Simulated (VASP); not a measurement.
# LaCuTe2 (P1) in VASP: a series of runs

The runs below take LaCuTe2 through single point, with PBEsol.

Everything below comes from runs of VASP 6.6.1. Logs are shortened: lines on timing, memory, paths and dates and some standing lists are left out, and cuts for length are marked.

## 1. The cell of the first run

The typed cell holds 4 atoms: a = 7.214 Å, b = 7.214 Å, c = 7.214 Å, α = 36.08°, β = 36.08°, γ = 36.08°.

## 2. Single point, PBEsol

INCAR

```
ALGO     = Normal         # electronic algorithm
EDIFF    = 1E-7           # SCF threshold, eV
ENCUT    = 520            # plane-wave cutoff, eV
GGA      = PS             # functional
ISIF     = 2              # what is computed and relaxed
ISMEAR   = -1             # smearing method
LASPH    = T              # aspherical terms in the spheres
LCHARG   = F              # write CHGCAR
LREAL    = F              # projectors in reciprocal space
LWAVE    = F              # write WAVECAR
NBANDS   = 25             # bands
NELM     = 100            # most SCF steps
PREC     = Accurate       # precision mode
SIGMA    = 0.19           # smearing width, eV
```

KPOINTS

```
k-points
0
Gamma
  4 4 4
```

POSCAR

```
LaCuTe2
1.0
    2.2336230000      1.2895830000      6.7367230000
   -2.2336230000      1.2895830000      6.7367230000
    0.0000000000     -2.5791660000      6.7367230000
Cu La Te
1 1 2
Direct
    0.9799910459     -0.0041347444      0.0171244103
    0.5007485932      0.4957790885      0.5047112738
    0.2557315925      0.2756678127      0.2425705205
    0.7399691821      0.7196080916      0.7576577232
```

Potentials or basis: VASP PAW PBE potentials, release 64 (Cu, La, Te).

Launch:

```bash
$ cat potpaw_PBE.64/Cu/POTCAR potpaw_PBE.64/La/POTCAR potpaw_PBE.64/Te/POTCAR > POTCAR
$ mpirun -np 1 vasp_std > vasp.out
```

OUTCAR:

```text
EDIFF = 1E-7
   ENCUT = 520
   GGA = PS
   ISIF = 2
   ISMEAR = -1
   LASPH = T
   LREAL = F
   NELM = 100
   PREC = Accurate

 ion  position               nearest neighbor table
   1  0.980  0.996  0.017-   3 2.91   3 2.92   4 2.93   4 2.99   4 3.05   3 3.09
   2  0.501  0.496  0.505-   3 3.11   3 3.16   4 3.17   4 3.21   3 3.24   4 3.26
   3  0.256  0.276  0.243-   1 2.91   1 2.92   1 3.09   2 3.11   2 3.16   2 3.24
   4  0.740  0.720  0.758-   1 2.93   1 2.99   1 3.05   2 3.17   2 3.21   2 3.26

  LATTYP: Found a trigonal (rhomboedric) cell.
 ALAT       =     7.2135658865
 COS(alpha) =     0.8082436249

  Lattice vectors:

 A1 = (   2.2336230000,   1.2895830000,   6.7367230000)
 A2 = (  -2.2336230000,   1.2895830000,   6.7367230000)
 A3 = (   0.0000000000,  -2.5791660000,   6.7367230000)

Analysis of symmetry for initial positions (statically):
=====================================================================
 Subroutine PRICEL returns:
 Original cell was already a primitive cell.

 Routine SETGRP: Setting up the symmetry group for a
 trigonal (rhombohedral) supercell.

 Subroutine GETGRP returns: Found  1 space group operations
 (whereof  1 operations were pure point group operations)
 out of a pool of 12 trial point group operations.

The static configuration has the point symmetry C_1 .

Analysis of symmetry for dynamics (positions and initial velocities):
=====================================================================
 Subroutine PRICEL returns:
 Original cell was already a primitive cell.

 Routine SETGRP: Setting up the symmetry group for a
 trigonal (rhombohedral) supercell.

 Subroutine GETGRP returns: Found  1 space group operations
 (whereof  1 operations were pure point group operations)
 out of a pool of 12 trial point group operations.

The dynamic configuration has the point symmetry C_1 .

 Subroutine INISYM returns: Found  1 space group operations
 (whereof  1 operations are pure point group operations),
 and found     1 'primitive' translations

----------------------------------------------------------------------------------------

                                     Primitive cell

  volume of cell :     116.4284

  direct lattice vectors                    reciprocal lattice vectors
     2.233623000  1.289583000  6.736723000     0.223851563  0.129240744  0.049480041
    -2.233623000  1.289583000  6.736723000    -0.223851563  0.129240744  0.049480041
     0.000000000 -2.579166000  6.736723000     0.000000000 -0.258481488  0.049480041

  length of vectors
     7.213565886  7.213565886  7.213565972     0.263174784  0.263174784  0.263174760

  position of ions in fractional coordinates (direct lattice)
     0.979991046  0.995865256  0.017124410
     0.500748593  0.495779089  0.504711274
     0.255731592  0.275667813  0.242570521
     0.739969182  0.719608092  0.757657723

  ion indices of the primitive-cell ions
   primitive index   ion index
                 1           1
                 2           2
                 3           3
                 4           4

----------------------------------------------------------------------------------------

 KPOINTS: k-points

Automatic generation of k-mesh.
 Grid dimensions read from file:
 generate k-points for:    4    4    4

 Generating k-lattice:

  Cartesian coordinates                     Fractional coordinates (reciprocal lattice)
     0.055962891  0.032310186  0.012370010     0.250000000  0.000000000  0.000000000
    -0.055962891  0.032310186  0.012370010     0.000000000  0.250000000  0.000000000
     0.000000000 -0.064620372  0.012370010     0.000000000  0.000000000  0.250000000

  Length of vectors
     0.065793696  0.065793696  0.065793690

  Shift w.r.t. Gamma in fractional coordinates (k-lattice)
     0.000000000  0.000000000  0.000000000

 Subroutine IBZKPT returns following result:
 ===========================================

 Found     36 irreducible k-points:

 Following reciprocal coordinates:
            Coordinates               Weight
  0.000000  0.000000  0.000000      1.000000
  0.250000  0.000000  0.000000      2.000000
  0.000000  0.250000  0.000000      2.000000
  0.000000  0.000000  0.250000      2.000000
  0.500000  0.000000  0.000000      1.000000
  0.000000  0.500000  0.000000      1.000000
[... 16 lines left out ...]
  0.250000  0.250000  0.250000      2.000000
  0.500000  0.250000  0.250000      2.000000
 [... further k-points ...]
   k-points           NKPTS =     36   k-points in BZ     NKDIM =     36   number of bands    NBANDS=     25
   number of dos      NEDOS =    301   number of ions     NIONS =      4
   total plane-waves  NPLWV = 157464
   dimension x,y,z NGX =    54 NGY =   54 NGZ =   54
   dimension x,y,z NGXF=   108 NGYF=  108 NGZF=  108
   ions per type =               1   1   2
   NGX,Y,Z   is equivalent  to a cutoff of  12.44, 12.44, 12.44 a.u.
   NGXF,Y,Z  is equivalent  to a cutoff of  24.89, 24.89, 24.89 a.u.
[... 36 lines left out ...]
   LHFCALC =     F    Hartree Fock is set to
   AEXX    =    0.0000 exact exchange contribution
   IVDW    =     0    specifies the selected vdW correction
   LEPSILON=     F    determine dielectric tensor
   LRPA    =     F    only Hartree local field effects (RPA)
 non-spin polarized calculation
  energy-cutoff  :      520.00
  volume of cell :      116.43
 maximum number of plane-waves:      3146
 NGX is ok and might be reduce to    54
   NGX = 27   NGY = 27   NGZ = 27

 number of electron      34.0000000 magnetization

 Free energy of the ion-electron system (eV)
  ---------------------------------------------------
  ext. energy  EPLUGINS =         0.00000000
  ---------------------------------------------------
  free energy    TOTEN  =       -19.58939110 eV

  energy without entropy =      -19.50232085  energy(sigma->0) =      -19.54585597

 E-fermi :   6.7309     XC(G=0):  -9.7532

 val. band max:        6.2154739279   @ k =   0.5000   0.5000   0.5000
 cond. band min:       6.9418676888   @ k =   0.5000   0.5000   0.0000
 fundamental gap:      0.7263937609
 Fermi energy:         6.7309414800

 k-point     1 :       0.0000    0.0000    0.0000
  band No.  band energies     occupation
      1     -26.3636      2.00000
      2     -10.3119      2.00000
      3     -10.0098      2.00000
      4      -9.9991      2.00000
      5      -5.1071      2.00000
      6      -3.6772      2.00000
[... 17 lines left out ...]
     24       8.6831      0.00007
     25       8.7029      0.00006

 k-point     2 :       0.2500    0.0000    0.0000
  band No.  band energies     occupation
      1     -26.3541      2.00000
      2     -10.2525      2.00000
      3     -10.1914      2.00000
      4     -10.0384      2.00000
      5      -4.6804      2.00000
      6      -3.8420      2.00000
[... 17 lines left out ...]
     24       8.5923      0.00011
     25       8.6768      0.00007

 k-point     3 :       0.0000    0.2500    0.0000
  band No.  band energies     occupation
      1     -26.3543      2.00000
      2     -10.2596      2.00000
      3     -10.1750      2.00000
      4     -10.0422      2.00000
      5      -4.7122      2.00000
      6      -3.7994      2.00000
[... 17 lines left out ...]
     24       8.5869      0.00011
     25       8.6867      0.00007

 k-point     4 :       0.0000    0.0000    0.2500
  band No.  band energies     occupation
      1     -26.3540      2.00000
      2     -10.2443      2.00000
      3     -10.2075      2.00000
      4     -10.0340      2.00000
      5      -4.6555      2.00000
      6      -3.8754      2.00000
[... 17 lines left out ...]
     24       8.5954      0.00011
     25       8.6733      0.00007
[... 477 lines left out ...]
 k-point    22 :       0.0000    0.5000    0.5000
  band No.  band energies     occupation
      1     -26.3445      2.00000
      2     -10.3821      2.00000
      3     -10.1711      2.00000
      4     -10.0722      2.00000
      5      -4.2223      2.00000
      6      -3.9598      2.00000
[... 17 lines left out ...]
     24       8.5964      0.00011
     25       8.7303      0.00005

 k-point    23 :       0.2500    0.2500    0.2500
  band No.  band energies     occupation
      1     -26.3636      2.00000
      2     -10.3191      2.00000
      3     -10.0099      2.00000
      4      -9.9992      2.00000
      5      -4.9311      2.00000
      6      -3.9208      2.00000
[... 17 lines left out ...]
     24       8.5036      0.00018
     25       8.7208      0.00006

 k-point    24 :       0.5000    0.2500    0.2500
  band No.  band energies     occupation
      1     -26.3541      2.00000
      2     -10.2578      2.00000
      3     -10.1915      2.00000
      4     -10.0385      2.00000
      5      -4.5842      2.00000
      6      -3.9257      2.00000
[... 17 lines left out ...]
     24       8.6142      0.00010
     25       8.7153      0.00006

 [... further k-points ...]

------------------------ aborting loop because EDIFF is reached ----------------------------------------

  FORCE on cell =-STRESS in cart. coord.  units (eV):
  Direction    XX          YY          ZZ          XY          YZ          ZX
  --------------------------------------------------------------------------------------
  -------------------------------------------------------------------------------------
  Total       -2.0698006     -0.8150582     -1.5368128      0.4143796     -0.7850262      0.4836674
  in kB      -28.4826229    -11.2160542    -21.1481529      5.7022972    -10.8027828      6.6557703
  external PRESSURE =     -20.2822767 kB  Pullay stress =       0.0000000 kB

 VOLUME and BASIS-vectors are now :
 -----------------------------------------------------------------------------
  energy-cutoff  :      520.00
  volume of cell :      116.43
      direct lattice vectors                 reciprocal lattice vectors
     2.233623000  1.289583000  6.736723000     0.223851563  0.129240744  0.049480041
    -2.233623000  1.289583000  6.736723000    -0.223851563  0.129240744  0.049480041
     0.000000000 -2.579166000  6.736723000     0.000000000 -0.258481488  0.049480041

 POSITION                                       TOTAL-FORCE (eV/Angst)
 -----------------------------------------------------------------------------------
     -0.03546      2.50386     13.42616        -0.042155     -0.077271      0.003613
      0.01110     -0.01663     10.11343        -0.033460      0.088567     -0.236899
     -0.04453      0.05965      5.21402         0.154233     -0.215947      0.488646
      0.04548     -0.07188     14.93690        -0.078618      0.204652     -0.255360
 -----------------------------------------------------------------------------------
    total drift:                               -0.000027      0.000032     -0.000581

  FREE ENERGIE OF THE ION-ELECTRON SYSTEM (eV)
  ---------------------------------------------------
  free  energy   TOTEN  =       -19.5893910990 eV

  energy  without entropy=      -19.5023208508  energy(sigma->0) =      -19.54585597
```

Run time: 10 min. Hardware: 1 thread of Intel Xeon Platinum 8259CL at 2.50GHz (Skylake/Cascade Lake), shared host; peak memory 0.48 GiB.

What came out:

| Quantity | Value |
| --- | --- |
| Free energy | -19.5894 eV |
| Pressure | -2.0 GPa |
| Largest force | 0.556 eV/Å |
| Band gap on the k mesh | 0.73 eV (least direct gap 1.25 eV) |

Forces in eV/Å, atoms in the order of the input:
```
Cu  -0.042 -0.077  0.004
La  -0.033  0.089 -0.237
Te   0.154 -0.216  0.489
Te  -0.079  0.205 -0.255
```

Levels at points of the mesh, in eV from the valence-band top:
| k point | band 15 | band 16 | band 17 | band 18 | band 19 | band 20 |
| --- | --- | --- | --- | --- | --- | --- |
| (0.00, 0.00, 0.00) | -0.80 | -0.62 | -0.18 | 1.59 | 1.85 | 1.97 |
| (0.50, 0.00, 0.00) | -1.49 | -0.33 | -0.08 | 1.37 | 2.15 | 2.19 |
| (0.00, 0.50, 0.00) | -1.51 | -0.28 | -0.11 | 1.45 | 2.18 | 2.18 |
| (0.00, 0.00, 0.50) | -1.48 | -0.36 | -0.06 | 1.34 | 2.10 | 2.19 |
| (0.50, 0.50, 0.00) | -1.22 | -0.69 | -0.53 | 0.73 | 1.50 | 2.00 |
| (0.50, 0.00, 0.50) | -1.36 | -0.81 | -0.51 | 0.82 | 1.54 | 2.04 |
| (0.00, 0.50, 0.50) | -1.26 | -0.74 | -0.51 | 0.77 | 1.52 | 2.01 |
| (0.50, 0.50, 0.50) | -1.44 | -0.11 | 0.00 | 1.57 | 1.79 | 1.92 |

Caveat: the atoms stand as in a frame of molecular dynamics; the PAW data sets were made with another functional, which shifts forces and pressure a little; spin-orbit coupling is left out, which moves the levels of the heavy elements. A k mesh can miss the band edges.

## 3. Single point, PBEsol

This run uses another cell than the first one, of 28.35 Å³/atom.

INCAR

```
  PREC = Accurate
  ENCUT = 520
  EDIFF = 1E-6
  ISMEAR = -1
  SIGMA = 0.02
  LREAL = F
  LASPH = T
  NELM = 100
  ALGO = Normal
  ISIF = 2
  LWAVE = F
  LCHARG = F
  GGA = PS
  NBANDS = 25
```

KPOINTS

```
regular mesh
0
Gamma
  4 4 4
```

POSCAR

```
LaCuTe2
1.0
    2.2139770000      1.2782400000      6.6774710000
   -2.2139770000      1.2782400000      6.6774710000
    0.0000000000     -2.5564810000      6.6774710000
Cu La Te
1 1 2
Direct
    1.0026773938     -0.0108751409      0.0054998694
    0.5019947945      0.4995670367      0.5008390029
    0.2581560231      0.2635467747      0.2637881464
    0.7383782407      0.7436425231      0.7332024846
```

Potentials or basis: VASP PAW PBE potentials, release 64 (Cu, La, Te).

Launch:

```bash
$ cat potpaw_PBE.64/Cu/POTCAR potpaw_PBE.64/La/POTCAR potpaw_PBE.64/Te/POTCAR > POTCAR
$ mpirun -np 1 vasp_std > vasp.out
```

Run time: 12 min. Hardware: 1 thread of Intel Xeon Platinum 8259CL at 2.50GHz (Skylake/Cascade Lake), shared host; peak memory 0.49 GiB.

The run converged. Its results:

| Property | Result |
| --- | --- |
| Free energy | -19.6404 eV |
| Pressure | -1.2 GPa |
| Largest force | 0.156 eV/Å |
| Band gap on the k mesh | 0.64 eV (least direct gap 1.16 eV) |

Forces in eV/Å, atoms in the order of the input:
```
Cu   0.030 -0.022 -0.017
La  -0.063  0.023 -0.081
Te   0.021  0.042  0.149
Te   0.011 -0.043 -0.051
```

Stress tensor (GPa, compression positive):
```
-0.95  0.00  0.00
 0.00 -1.29  0.21
 0.00  0.21 -1.46
```

Levels at points of the mesh, in eV from the valence-band top:
```csv
k point,band 13,band 14,band 15,band 16,band 17,band 18,band 19,band 20,band 21,band 22
"(0.00, 0.00, 0.00)",-0.93,-0.92,-0.78,-0.74,-0.15,1.61,1.85,1.87,1.93,2.22
"(0.50, 0.00, 0.00)",-1.63,-1.62,-1.60,-0.30,-0.03,1.30,2.11,2.14,2.18,2.21
"(0.00, 0.50, 0.00)",-1.63,-1.62,-1.60,-0.30,-0.03,1.29,2.11,2.14,2.19,2.21
"(0.00, 0.00, 0.50)",-1.63,-1.62,-1.60,-0.29,-0.04,1.31,2.12,2.14,2.19,2.21
"(0.50, 0.50, 0.00)",-1.64,-1.60,-1.34,-0.75,-0.52,0.65,1.52,1.97,2.12,2.26
"(0.50, 0.00, 0.50)",-1.63,-1.60,-1.32,-0.73,-0.52,0.64,1.51,1.96,2.12,2.26
"(0.00, 0.50, 0.50)",-1.64,-1.60,-1.31,-0.73,-0.52,0.64,1.51,1.96,2.12,2.26
"(0.50, 0.50, 0.50)",-1.68,-1.68,-1.50,-0.06,-0.04,1.41,1.79,1.81,1.99,2.24
```

Caveat: the atoms stand as in a frame of molecular dynamics; the PAW data sets were made with another functional, which shifts forces and pressure a little; spin-orbit coupling is left out, which moves the levels of the heavy elements. A k mesh can miss the band edges.

## 4. Single point, PBEsol

This run uses another cell than the first one, of 27.14 Å³/atom.

INCAR

```
SYSTEM = LaCuTe2
  ALGO = Normal
  EDIFF = 1E-6
  ENCUT = 520
  GGA = PS
  ISIF = 2
  ISMEAR = -1
  LASPH = .TRUE.
  LCHARG = .FALSE.
  LREAL = .FALSE.
  LWAVE = .FALSE.
  NBANDS = 25
  NELM = 100
  PREC = Accurate
  SIGMA = 0.02
```

KPOINTS

```
k-points
0
G
  4 4 4
  0 0 0
```

POSCAR

```
LaCuTe2
1.0
    2.1820120000      1.2597850000      6.5810620000
   -2.1820120000      1.2597850000      6.5810620000
    0.0000000000     -2.5195710000      6.5810620000
Cu La Te
1 1 2
Direct
    1.0018685574     -0.0220841064      0.0146539846
    0.5053085884      0.4964974545      0.5027912394
    0.2533472636      0.2663109870      0.2675874858
    0.7377727934      0.7478721879      0.7296382054
```

Launch:

```bash
$ cat potpaw_PBE.64/Cu/POTCAR potpaw_PBE.64/La/POTCAR potpaw_PBE.64/Te/POTCAR > POTCAR
$ mpirun -np 1 vasp_std > vasp.out
```

Run time: 9.9 min. Hardware: 1 thread of Intel Xeon Platinum 8259CL at 2.50GHz (Skylake/Cascade Lake), shared host; peak memory 0.48 GiB.

It converged, with:

| Item | Value |
| --- | --- |
| Free energy | -19.6365 eV |
| Pressure | 1.0 GPa |
| Largest force | 0.315 eV/Å |
| Band gap on the k mesh | 0.52 eV (least direct gap 1.09 eV) |

Forces on the atoms (eV/Å):
```
Cu   0.024 -0.022 -0.041
La  -0.193  0.048 -0.142
Te   0.122  0.086  0.277
Te   0.047 -0.111 -0.094
```

Stress tensor (GPa, compression positive):
```
1.57 0.01 0.01
0.01 0.81 0.48
0.01 0.48 0.72
```

Levels at points of the mesh, in eV from the valence-band top:
```
           k point  band 14  band 15  band 16  band 17  band 18  band 19  band 20  band 21
(0.00, 0.00, 0.00)    -1.03    -0.85    -0.77    -0.15     1.67     1.81     1.84     1.97
(0.50, 0.00, 0.00)    -1.78    -1.77    -0.32    -0.05     1.25     2.18     2.22     2.26
(0.00, 0.50, 0.00)    -1.79    -1.77    -0.31    -0.03     1.25     2.18     2.22     2.26
(0.00, 0.00, 0.50)    -1.79    -1.78    -0.29    -0.06     1.29     2.20     2.22     2.26
(0.50, 0.50, 0.00)    -1.78    -1.44    -0.85    -0.56     0.55     1.53     2.03     2.20
(0.50, 0.00, 0.50)    -1.78    -1.39    -0.81    -0.57     0.53     1.53     2.01     2.20
(0.00, 0.50, 0.50)    -1.77    -1.38    -0.81    -0.58     0.52     1.52     2.01     2.20
(0.50, 0.50, 0.50)    -1.81    -1.65    -0.12    -0.08     1.36     1.74     1.78     2.04
```

Caveat: the k points lie up to 0.42 Å⁻¹ apart; the atoms stand as in a frame of molecular dynamics; the PAW data sets were made with another functional, which shifts forces and pressure a little; spin-orbit coupling is left out, which moves the levels of the heavy elements. A k mesh can miss the band edges.

## 5. The runs side by side

```tsv
cell	smearing	gap on the mesh (eV)	pressure (GPa)	largest force (eV/Å)
a = 7.214 Å, angles 36.1°, 4 atoms, atomic positions A	fermi-dirac 0.19 eV	0.73	-2.0	0.56
a = 7.150 Å, angles 36.1°, 4 atoms, atomic positions B	fermi-dirac 0.02 eV	0.64	-1.2	0.16
a = 7.047 Å, angles 36.1°, 4 atoms, atomic positions C	fermi-dirac 0.02 eV	0.52	1.0	0.31
```

Alike in all rows: task single point; level PBEsol; potentials or basis VASP PAW PBE potentials, release 64 (Cu, La, Te); no spin polarisation; k mesh 4 × 4 × 4; cutoff (eV) 520.

Caveats: some runs use coarse meshes; the atoms stand as in a frame of molecular dynamics; the PAW data sets were made with another functional, which shifts forces and pressure a little; spin-orbit coupling is left out, which moves the levels of the heavy elements.

Total energies depend on the potentials used, so only differences within one code and one set of settings carry meaning.
